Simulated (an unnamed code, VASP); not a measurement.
## AlRh in VASP and in the unnamed code

INCAR

```
SYSTEM = AlRh
PREC     = Accurate       ! precision mode
ENCUT    = 500            ! plane-wave cutoff, eV
EDIFF    = 1E-6           ! SCF threshold, eV
ISMEAR   = 1              ! smearing method
SIGMA    = 0.1            ! smearing width, eV
LREAL    = .FALSE.        ! projectors in reciprocal space
LASPH    = .TRUE.         ! aspherical terms in the spheres
NELM     = 120            ! most SCF steps
ALGO     = Normal         ! electronic algorithm
ISIF     = 2              ! what is computed and relaxed
LWAVE    = .FALSE.        ! write WAVECAR
LCHARG   = .TRUE.         ! write CHGCAR
GGA      = CA             ! functional
LELF     = .TRUE.         ! ELF
LVHAR    = .TRUE.       
NBANDS   = 16             ! bands
GGA_COMPAT= .FALSE.
```

The input KPOINTS:

```
Automatic mesh
0
G
  7 7 7
  0 0 0
```

File POSCAR:

```
AlRh
1.0
    2.9723495066      0.0000000000      0.0000000000
    0.0000000000      2.9723495066      0.0000000000
    0.0000000000      0.0000000000      2.9723495066
Al Rh
1 1
Direct
    0.0281400000      0.0348000000      0.9884900000
    0.5135800000      0.4083200000      0.4864700000
```

Input for the unnamed code:

```yaml
crystal:
  lattice:
    - [2.9723495066166596, 0.0, 0.0]
    - [0.0, 2.9723495066166596, 0.0]
    - [0.0, 0.0, 2.9723495066166596]
  atoms:
    - { symbol: Al, position: [0.02814, 0.0348, 0.98849] }
    - { symbol: Rh, position: [0.51358, 0.40832, 0.48647] }
basis:
  ecutwfc: 540.0
  xc_grid: 2
kpoints:
  mp_grid:
    grid: [7, 7, 7]
hamiltonian:
  xc: lda
scf:
  convergence:
    dr2_threshold: 1.0e-09
  occupations:
    method: methfessel_paxton
    width: 0.1
output:
  forces: true
  stress: true
```

Alike in both runs: task single point; functional LDA; k mesh 7 × 7 × 7; occupations methfessel-paxton of order 1, width 0.1 eV; no spin polarisation.

```csv
,VASP,unnamed code
version,VASP 6.6.1,unnamed code
potentials or method,"VASP PAW LDA potentials, release 64 (Al, Rh_pv), cutoff 500 eV","plane waves, PAW"
valence electrons in the cell,18,20
```

```tsv
	VASP	unnamed code	unnamed code less VASP
pressure (GPa)	5.9	5.1	-0.76
traceless stress, the component that is largest in VASP (GPa)	-4.60	-4.42	+0.181
rms of the force components (eV/Å)	1.387	1.361	-0.0266
```

LDA's correlation is that of Perdew and Zunger in VASP and of Perdew and Wang (1992) in the unnamed code. Atom by atom the forces differ by 0.027 eV/Å (rms over components). VASP's potentials hold 18 valence electrons a cell and the unnamed code's 20, so a difference there can come from the potentials and not from the codes. The unnamed code's warnings: stress scf threshold loose.
